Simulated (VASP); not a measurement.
AlN, 2 atoms in the cell. The structure is cubic, space group F-43m (No. 216). The conventional cell has a = 4.380 Å, b = 4.380 Å, c = 4.380 Å, α = 90.00°, β = 90.00°, γ = 90.00°. Al (site symmetry -43m) has 4 N at 1.90 Å within 2.5 Å. N (site symmetry -43m) has 4 Al at 1.90 Å within 2.5 Å. 

- Program: VASP 6.6.1
- Task: relaxation of cell and atoms
- Functional: r2SCAN
- Potentials or basis: VASP PAW PBE potentials, release 64 (Al, N)
- Cutoff: 660 eV
- k mesh: 8 × 8 × 8
- Occupations: gaussian, width 0.02 eV
- Spin: no spin polarisation
- Dipole correction: no
- Further INCAR settings: ALGO = Normal; EDIFF = 1e-07; IBRION = 2; EDIFFG = -0.002; NSW = 100; ISIF = 3

Potentials or basis: VASP PAW PBE potentials, release 64 (Al, N).

The run is started by

```console
$ cat potpaw_PBE.64/Al/POTCAR potpaw_PBE.64/N/POTCAR > POTCAR
$ cp INCAR.step1 INCAR
$ mpirun -np 1 vasp_std > vasp.out
$ cp INCAR.step2 INCAR
$ mpirun -np 1 vasp_std > vasp.out
```

Hardware: 1 thread of Intel Xeon 8481C (shared host).

**Question.** Estimate the wall time of this run.

**Answer.** Wall time 110 s on 1 thread of Intel Xeon 8481C (shared host), peak memory 0.16 GiB. Counts: k points 29, ion steps 4.
